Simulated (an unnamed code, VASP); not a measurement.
## AlNi2: VASP beside the unnamed code

```
Al Ni
1.0
     3.97400    0.00000    0.00000
    -1.98700    3.44159    0.00000
     0.00000    0.00000    4.90426
Al Ni
2 4
Direct
  0.33333 0.66667 0.18987
  0.66667 0.33333 0.81013
  0.33333 0.66667 0.68511
  0.66667 0.33333 0.31489
  0.00000 0.00000 0.50000
  0.00000 0.00000 0.00000
```

Alike in both runs: task single point; functional r2SCAN; k mesh 6 × 6 × 4; occupations gaussian, width 0.2 eV; no spin polarisation.

```csv
,VASP,unnamed code
version,VASP 6.6.1,unnamed code
potentials or method,"VASP PAW PBE potentials, release 64 (Al, Ni)","scalar-relativistic, plane waves, PAW"
plane-wave cutoff (eV),520,500
valence electrons in the cell,46,78
```

```csv
,VASP,unnamed code,unnamed code less VASP
gap on the k mesh at the Fermi level (eV),none,none,-
pressure (GPa),0.8,0.8,-0.02
"traceless stress, the component that is largest in VASP (GPa)",-0.07,-0.07,-0.003
rms of the force components (eV/Å),0.006,0.005,-0.0014
```

VASP's potentials were made for PBE, not for r2SCAN. Atom by atom the forces differ by 0.003 eV/Å (rms over components). A gap of «none» marks a metal or a gap that the smearing closes. VASP's potentials hold 46 valence electrons a cell and the unnamed code's 78, so a difference there can come from the potentials and not from the codes.

Time and hardware:

|  | VASP | unnamed code |
| --- | --- | --- |
| wall time | not given | 12 s |
| run on | 1 core | 1 thread |
| processor | Intel Xeon 8259CL | Intel Xeon Platinum 8488C (Sapphire Rapids) |
| launch command | `mpirun -np 1 vasp_std > vasp.out` | `dft run input.yaml --threads 1 --pin off --max-ram 2560MiB --backend cpu --events-out ev --progress --plain --runs-dir out` |

Each time is that of a single run on a shared host, so it is rough. A time includes anything else that the run computed. The unnamed code was a development build. These times show the scale of the cost.
